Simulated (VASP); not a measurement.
# Ti34BeO72 (a cell with a defect) in VASP: single point with PBE

Aim: the single point of Ti34BeO72 (a cell with a defect) with PBE.

All numbers are computed with VASP 6.6.1; they aren't measurements. Logs are shortened: lines on timing, memory, paths and dates and some standing lists are left out, and cuts for length are marked.

### 1 The cell of the first run

The cell holds a defect, 107 atoms: a = 11.396 Å, b = 11.396 Å, c = 11.091 Å, α = 110.03°, β = 110.03°, γ = 90.00°.

### 2 Single point, PBE

File INCAR:

```
PREC = Accurate
ENCUT = 520
EDIFF = 1E-6
ISMEAR = -1
SIGMA = 0.01
LREAL = Auto
LASPH = True
NELM = 120
ALGO = Normal
ISIF = 2
LWAVE = False
LCHARG = False
GGA = PE
NBANDS = 480
NELECT = 846.0
GGA_COMPAT = False
```

File KPOINTS:

```
regular mesh
0
Gamma
  1 1 1
```

File POSCAR:

```
Ti34BeO72
1.0
    0.0000000000    -11.3955101200      0.0000000000
   11.3955101200      0.0000000000      0.0000000000
   -3.7985033700      3.7985033700      9.7031425200
Ti O Be
34 72 1
Direct
   -0.0009999212     -0.0037410849     -0.0030743560
    0.2497225199      0.0847416549      0.2517055750
   -0.0000957056      0.0008057091      0.5002381136
    0.2504480981      0.0886918426      0.7535775858
    0.0034064560      0.3329156475     -0.0038661006
    0.2499191847      0.4190533640      0.2493700488
[... 99 lines left out ...]
    0.9339788895      0.9308512664      0.7929605871
    0.6123410261      0.4350597369      0.2204577202
```

Potentials or basis: VASP PAW PBE potentials, release 64 (Ti_sv, O, Be).

The run is started by

```console
> cat potpaw_PBE.64/Ti_sv/POTCAR potpaw_PBE.64/O/POTCAR potpaw_PBE.64/Be/POTCAR > POTCAR
> mpirun -np 1 vasp_gam > vasp.out
```

OUTCAR:

```text
PREC = Accurate
   ENCUT = 520
   EDIFF = 1E-6
   ISMEAR = -1
   LREAL = Auto
   LASPH = True
   NELM = 120
   ISIF = 2
   GGA = PE
   NELECT = 846.0

 ion  position               nearest neighbor table
   1  0.999  0.996  0.997- 103 1.89  37 1.94  85 1.97  87 1.97 106 1.98  36 2.05
   2  0.250  0.085  0.252-  60 1.93  38 1.94  54 1.94  36 1.95  35 2.00  37 2.02
   3  1.000  0.001  0.500-  99 1.92  89 1.93  41 1.95  83 1.97 102 2.00  40 2.02
   4  0.250  0.089  0.754-  42 1.90  40 1.93  64 1.96  58 1.97  39 2.01  41 2.04
   5  0.003  0.333  0.996-  45 1.86  95 1.95  87 1.96  93 1.97  44 1.98  90 2.02
   6  0.250  0.419  0.249-  68 1.81  46 1.95  44 1.97  38 1.97  43 2.02  45 2.07
[... 26 lines left out ...]
  33  0.916  0.749  0.251-  94 1.90 100 1.92  52 1.95 102 1.99 101 2.00  99 2.02
  34  0.904  0.745  0.735- 104 1.81 105 1.82  98 1.97 106 1.99  56 2.05 103 2.24
  35  0.321  0.155  0.458-  18 1.95  15 1.97   2 2.00
  36  0.068  0.071  0.208-  25 1.93   2 1.95   1 2.05
  37  0.180  0.019  0.044-   1 1.94  13 1.95   2 2.02
  38  0.262  0.265  0.293-   2 1.94   6 1.97  18 2.01
  39  0.322  0.156  0.961-  13 1.94  17 1.97   4 2.01
  40  0.070  0.071  0.708-   4 1.93  27 1.97   3 2.02
[... 25 lines left out ...]
  66  0.596  0.264  0.789-  16 1.93  19 1.97  28 2.03
  67  0.634  0.370  0.343-  62 1.46 107 1.70  30 1.93
  68  0.389  0.414  0.204-   6 1.81  17 1.84
  69  0.524  0.350  0.055- 107 1.68  17 1.90  28 1.98
  70  0.594  0.577  0.266- 107 1.56  21 1.71
  71  0.654  0.486  0.955-  28 1.95  19 1.97  32 2.00
  72  0.402  0.403  0.708-  19 1.94   8 1.96  18 2.01
  73  0.515  0.357  0.546-  30 1.95  18 1.96  19 2.01
  74  0.595  0.600  0.795-  19 1.91  23 1.96  32 2.03
  75  0.651  0.821  0.454-  26 1.77  21 1.89
  76  0.403  0.734  0.211-  10 1.93  20 1.99  21 2.00
  77  0.514  0.678  0.043-  20 1.88  32 1.92  21 2.16
  78  0.597  0.932  0.291-  14 1.80  26 2.01  21 2.26
  79  0.653  0.824  0.969-  32 1.88  24 1.89  23 2.26
  80  0.400  0.742  0.712-  12 1.90  22 1.98  23 2.05
  81  0.510  0.676  0.549-  23 1.82  22 1.85
  82  0.595  0.932  0.794-  24 1.96  16 1.96  23 1.99
  83  0.983  0.156  0.458-   7 1.95   3 1.97  25 2.02
  84  0.734  0.082  0.209-  14 1.92  25 1.96  24 2.08
  85  0.846  0.014  0.044-  24 1.95   1 1.97  25 2.00
  86  0.933  0.267  0.294-  25 1.94  29 1.97   7 2.01
  87  0.982  0.151  0.954-   5 1.96   1 1.97  27 1.97
[... 14 lines left out ...]
 102  0.928  0.935  0.294-  25 1.94  33 1.99   3 2.00
 103  0.992  0.823  0.966-   1 1.89   9 1.89  34 2.24
 104  0.747  0.750  0.743-  34 1.81  23 1.82
 105  0.855  0.676  0.548-  34 1.82  11 1.85
 106  0.934  0.931  0.793-  27 1.94   1 1.98  34 1.99
 107  0.612  0.435  0.220-  70 1.56  92 1.61  69 1.68  67 1.70

  LATTYP: Found a base centered monoclinic cell.
 ALAT       =    16.1156849619
 B/A-ratio  =     1.0000000000
 C/A-ratio  =     0.6882057812
 COS(beta)  =    -0.4843512539

  Lattice vectors:

 A1 = (   0.0000000000, -11.3955101200,   0.0000000000)
 A2 = (  11.3955101200,   0.0000000000,   0.0000000000)
 A3 = (  -3.7985033700,   3.7985033700,   9.7031425200)

Analysis of symmetry for initial positions (statically):
=====================================================================
 Subroutine PRICEL returns:
 Original cell was already a primitive cell.

 Routine SETGRP: Setting up the symmetry group for a
 base centered monoclinic supercell.

 Subroutine GETGRP returns: Found  1 space group operations
 (whereof  1 operations were pure point group operations)
 out of a pool of  4 trial point group operations.

The static configuration has the point symmetry C_1 .

Analysis of symmetry for dynamics (positions and initial velocities):
=====================================================================
 Subroutine PRICEL returns:
 Original cell was already a primitive cell.

 Routine SETGRP: Setting up the symmetry group for a
 base centered monoclinic supercell.

 Subroutine GETGRP returns: Found  1 space group operations
 (whereof  1 operations were pure point group operations)
 out of a pool of  4 trial point group operations.

The dynamic configuration has the point symmetry C_1 .

 Subroutine INISYM returns: Found  1 space group operations
 (whereof  1 operations are pure point group operations),
 and found     1 'primitive' translations

----------------------------------------------------------------------------------------

                                     Primitive cell

  volume of cell :    1260.0273

  direct lattice vectors                    reciprocal lattice vectors
     0.000000000-11.395510120  0.000000000     0.000000000 -0.087753860  0.034353132
    11.395510120  0.000000000  0.000000000     0.087753860  0.000000000  0.034353132
    -3.798503370  3.798503370  9.703142520     0.000000000  0.000000000  0.103059395

  length of vectors
    11.395510120 11.395510120 11.090907558     0.094238408  0.094238408  0.103059395

  position of ions in fractional coordinates (direct lattice)
     0.999000079  0.996258915  0.996925644
     0.249722520  0.084741655  0.251705575
     0.999904294  0.000805709  0.500238114
     0.250448098  0.088691843  0.753577586
     0.003406456  0.332915648  0.996133899
     0.249919185  0.419053364  0.249370049
[... 99 lines left out ...]
     0.933978889  0.930851266  0.792960587
     0.612341026  0.435059737  0.220457720

  ion indices of the primitive-cell ions
   primitive index   ion index
                 1           1
                 2           2
                 3           3
                 4           4
                 5           5
                 6           6
[... 99 lines left out ...]
               106         106
               107         107

----------------------------------------------------------------------------------------

 KPOINTS: regular mesh

Automatic generation of k-mesh.
 Grid dimensions read from file:
 generate k-points for:    1    1    1

 Generating k-lattice:

  Cartesian coordinates                     Fractional coordinates (reciprocal lattice)
     0.000000000 -0.087753860  0.034353132     1.000000000  0.000000000  0.000000000
     0.087753860  0.000000000  0.034353132     0.000000000  1.000000000  0.000000000
     0.000000000  0.000000000  0.103059395     0.000000000  0.000000000  1.000000000

  Length of vectors
     0.094238408  0.094238408  0.103059395

  Shift w.r.t. Gamma in fractional coordinates (k-lattice)
     0.000000000  0.000000000  0.000000000
   k-points           NKPTS =      1   k-points in BZ     NKDIM =      1   number of bands    NBANDS=    480
   number of dos      NEDOS =    301   number of ions     NIONS =    107
   total plane-waves  NPLWV = 680400
   dimension x,y,z NGX =    90 NGY =   90 NGZ =   84
   dimension x,y,z NGXF=   180 NGYF=  180 NGZF=  168
   ions per type =              34  72   1
   NGX,Y,Z   is equivalent  to a cutoff of  13.13, 13.13, 12.59 a.u.
   NGXF,Y,Z  is equivalent  to a cutoff of  26.26, 26.26, 25.18 a.u.
 SYSTEM =  unknown system
   PREC   = accura    normal or accurate (medium, high low for compatibility)
   ISTART =      0    job   : 0-new  1-cont  2-samecut
   ICHARG =      2    charge: 1-file 2-atom 10-const
   ISPIN  =      1    spin polarized calculation?
   LNONCOLLINEAR =      F non collinear calculations
   LSORBIT =      F    spin-orbit coupling
   LASPH  =      T    aspherical Exc in radial PAW
   ENCUT  =  520.0 eV  38.22 Ry    6.18 a.u.  21.19 21.19 20.62*2*pi/ulx,y,z
   NELM   =    120;   NELMIN=  2; NELMDL= -5     # of ELM steps
   EDIFF  = 0.1E-05   stopping-criterion for ELM
   LREAL  =      T    real-space projection
   EDIFFG = 0.1E-04   stopping-criterion for IOM
   NSW    =      0    number of steps for IOM
   IBRION =     -1    ionic relax: 0-MD 1-quasi-New 2-CG
   NFREE  =      0    steps in history (QN), initial steepest desc. (CG)
   ISIF   =      2    stress and relaxation
   ISYM   =      2    0-nonsym 1-usesym 2-fastsym
   POTIM  = 0.5000    time-step for ionic-motion
   TEBEG  =    0.0;   TEEND  =   0.0 temperature during run
   PSTRESS=    0.0 pullay stress
   NELECT =     846.0000    total number of electrons
   NUPDOWN=      -1.0000    fix difference up-down
   EMIN   =  10.00;   EMAX   =-10.00  energy-range for DOS
   EFERMI =   0.00;   METHOD = LEGACY
   ISMEAR =    -1;   SIGMA  =   0.01  broadening in eV -4-tet -1-fermi 0-gaus
   EFERMI_NEDOS =   21; number of points for ismear=-14 and -15
   IALGO  =     38    algorithm
   IMIX   =      4    mixing-type and parameters
     AMIX     =   0.40;   BMIX     =  1.00
     AMIX_MAG =   1.60;   BMIX_MAG =  1.00
  volume/ion in A,a.u.               =      11.78        79.47
  Fermi-wavevector in a.u.,A,eV,Ry     =   1.433524  2.708968 27.959851  2.054991
  Thomas-Fermi vector in A             =   2.553033
   LORBIT       =      0    0 simple, 1 ext, 2 COOP (PROOUT), +10 PAW based schemes
   GGA     = PE    functional components
   LHFCALC =     F    Hartree Fock is set to
   AEXX    =    0.0000 exact exchange contribution
   IVDW    =     0    specifies the selected vdW correction
   LEPSILON=     F    determine dielectric tensor
   LRPA    =     F    only Hartree local field effects (RPA)
 non-spin polarized calculation
  energy-cutoff  :      520.00
  volume of cell :     1260.03
 maximum number of plane-waves:     16944
 NGX is ok and might be reduce to    90
   NGX = 43   NGY = 43   NGZ = 41

 number of electron     845.9999969 magnetization

 Free energy of the ion-electron system (eV)
  ---------------------------------------------------
  ext. energy  EPLUGINS =         0.00000000
  ---------------------------------------------------
  free energy    TOTEN  =      -925.64102004 eV

  energy without entropy =     -925.64102004  energy(sigma->0) =     -925.64102004

 E-fermi :   3.7005     XC(G=0): -10.4942

 val. band max:        3.4236420902   @ k =   0.0000   0.0000   0.0000
 cond. band min:       5.1629501648   @ k =   0.0000   0.0000   0.0000
 fundamental gap:      1.7393080746
 Fermi energy:         3.7005142250

 k-point     1 :       0.0000    0.0000    0.0000
  band No.  band energies     occupation
      1     -53.6405      2.00000
      2     -53.6217      2.00000
      3     -53.6198      2.00000
      4     -53.6120      2.00000
      5     -53.6083      2.00000
      6     -53.6053      2.00000
[... 427 lines left out ...]
    434       5.9247      0.00000
    435       5.9575      0.00000
 [bands above 435 left out]

------------------------ aborting loop because EDIFF is reached ----------------------------------------

  FORCE on cell =-STRESS in cart. coord.  units (eV):
  Direction    XX          YY          ZZ          XY          YZ          ZX
  --------------------------------------------------------------------------------------
  -------------------------------------------------------------------------------------
  Total       46.3752092     51.6681400     42.5879584     -1.6282336      0.3213707      0.5528706
  in kB       58.9680153     65.6981980     54.1523679     -2.0703670      0.4086362      0.7029981
  external PRESSURE =      59.6061937 kB  Pullay stress =       0.0000000 kB

 VOLUME and BASIS-vectors are now :
 -----------------------------------------------------------------------------
  energy-cutoff  :      520.00
  volume of cell :     1260.03
      direct lattice vectors                 reciprocal lattice vectors
     0.000000000-11.395510120  0.000000000     0.000000000 -0.087753860  0.034353132
    11.395510120  0.000000000  0.000000000     0.087753860  0.000000000  0.034353132
    -3.798503370  3.798503370  9.703142520     0.000000000  0.000000000  0.103059395

 POSITION                                       TOTAL-FORCE (eV/Angst)
 -----------------------------------------------------------------------------------
      7.56605     -7.59729      9.67331         0.010117      0.015269      0.006740
      0.00957     -1.88961      2.44234        -0.001415      0.025301      0.007978
     -1.89097     -9.49426      4.85388         0.009908     -0.009063      0.004638
     -1.85178      0.00848      7.31207        -0.010390     -0.008427      0.002509
      0.00993      3.74500      9.66563         0.007279      0.045443     -0.005479
      3.82809     -1.90072      2.41967         0.000404      0.066960      0.017292
[... 99 lines left out ...]
      7.59546     -7.63110      7.69421        -0.021810     -0.004470     -0.022845
      4.12032     -6.14053      2.13913        -0.005742      0.026657      0.057317
 -----------------------------------------------------------------------------------
    total drift:                                0.058119      0.015314      0.039756

  FREE ENERGIE OF THE ION-ELECTRON SYSTEM (eV)
  ---------------------------------------------------
  free  energy   TOTEN  =      -925.6410200382 eV

  energy  without entropy=     -925.6410200382  energy(sigma->0) =     -925.64102004
```

Wall time 29 min (1 thread of AMD EPYC 7R13 (Zen 3), shared host); peak memory 1.3 GiB.

What came out:

```
Free energy   : -925.6410 eV
Largest force : 0.267 eV/Å
```

Forces in eV/Å, atoms in the order of the input:
```
Ti   0.010  0.015  0.007
Ti  -0.001  0.025  0.008
Ti   0.010 -0.009  0.005
Ti  -0.010 -0.008  0.003
Ti   0.007  0.045 -0.005
Ti   0.000  0.067  0.017
Ti  -0.010  0.016 -0.009
Ti   0.019 -0.007 -0.023
Ti  -0.016  0.008 -0.006
Ti   0.026  0.001  0.008
Ti  -0.002 -0.056 -0.027
Ti   0.013 -0.007  0.004
Ti  -0.007  0.001  0.000
Ti   0.085  0.018 -0.010
Ti   0.014  0.008  0.005
Ti   0.009  0.003 -0.009
Ti  -0.016  0.012 -0.070
Ti  -0.010  0.001  0.010
Ti  -0.026 -0.005 -0.004
Ti  -0.016  0.014 -0.003
Ti   0.143  0.010 -0.031
Ti  -0.001  0.037 -0.020
Ti   0.020  0.045  0.071
Ti   0.027  0.007  0.018
Ti   0.000  0.021  0.001
Ti   0.095 -0.010  0.012
Ti   0.008  0.001 -0.001
Ti  -0.007  0.014 -0.021
Ti  -0.007 -0.020 -0.001
Ti   0.052  0.000  0.088
Ti  -0.015  0.001  0.001
Ti  -0.023 -0.008 -0.011
Ti   0.012 -0.007  0.010
Ti   0.020 -0.021  0.069
O   -0.002 -0.002  0.020
O    0.000 -0.009  0.010
O    0.003 -0.010 -0.012
O    0.013 -0.004 -0.022
O    0.009  0.003  0.022
O   -0.002  0.010  0.015
O    0.000 -0.003 -0.015
O    0.000 -0.005  0.006
O    0.019  0.001  0.013
O   -0.001 -0.018  0.019
O    0.000 -0.049 -0.011
O   -0.020  0.004 -0.012
O    0.000  0.003  0.023
O   -0.003  0.017  0.019
O    0.000 -0.010 -0.011
O   -0.002 -0.004 -0.021
O   -0.021 -0.001  0.016
O    0.004 -0.001  0.021
O   -0.006 -0.011 -0.018
O   -0.012 -0.001 -0.022
O    0.009  0.001  0.017
O   -0.001  0.032  0.027
O    0.000  0.002 -0.023
O   -0.012 -0.001 -0.025
O   -0.083 -0.009 -0.001
O    0.000 -0.031  0.023
O    0.000 -0.008 -0.017
O   -0.167  0.170 -0.117
O   -0.002  0.000  0.029
O   -0.004  0.009  0.014
O    0.003 -0.010 -0.014
O    0.019 -0.001 -0.022
O    0.225 -0.143  0.008
O    0.006 -0.089  0.060
O   -0.003 -0.009 -0.001
O   -0.149 -0.009 -0.011
O    0.010  0.002  0.024
O   -0.002  0.011  0.013
O    0.006 -0.015 -0.020
O    0.015  0.001 -0.011
O   -0.116  0.000  0.031
O   -0.001 -0.018  0.020
O   -0.003  0.000  0.001
O   -0.098 -0.003 -0.004
O    0.003  0.000 -0.009
O    0.000 -0.033  0.032
O   -0.008 -0.078 -0.078
O   -0.015 -0.004 -0.029
O   -0.003  0.001  0.022
O    0.005 -0.004  0.011
O    0.000 -0.021 -0.018
O    0.014  0.002 -0.013
O   -0.001  0.002  0.025
O   -0.005  0.002  0.014
O    0.000  0.011 -0.020
O    0.005 -0.003 -0.025
O    0.017 -0.003  0.015
O    0.013  0.039  0.017
O   -0.003 -0.022 -0.017
O   -0.007 -0.002 -0.006
O    0.005  0.002  0.020
O   -0.002  0.016  0.011
O    0.006 -0.011 -0.017
O    0.014 -0.005 -0.012
O   -0.017  0.002  0.018
O    0.002  0.019  0.022
O   -0.002  0.003 -0.019
O   -0.012 -0.001 -0.021
O   -0.003  0.001 -0.007
O   -0.005 -0.012  0.001
O   -0.005  0.077 -0.076
O   -0.022 -0.004 -0.023
Be  -0.006  0.027  0.057
```

Caveat: the k points lie up to 0.65 Å⁻¹ apart; the cell carries a net charge on a neutralising background, which shifts energy and pressure; the cell is charged against a uniform background, so pressure and absolute levels hang on convention.
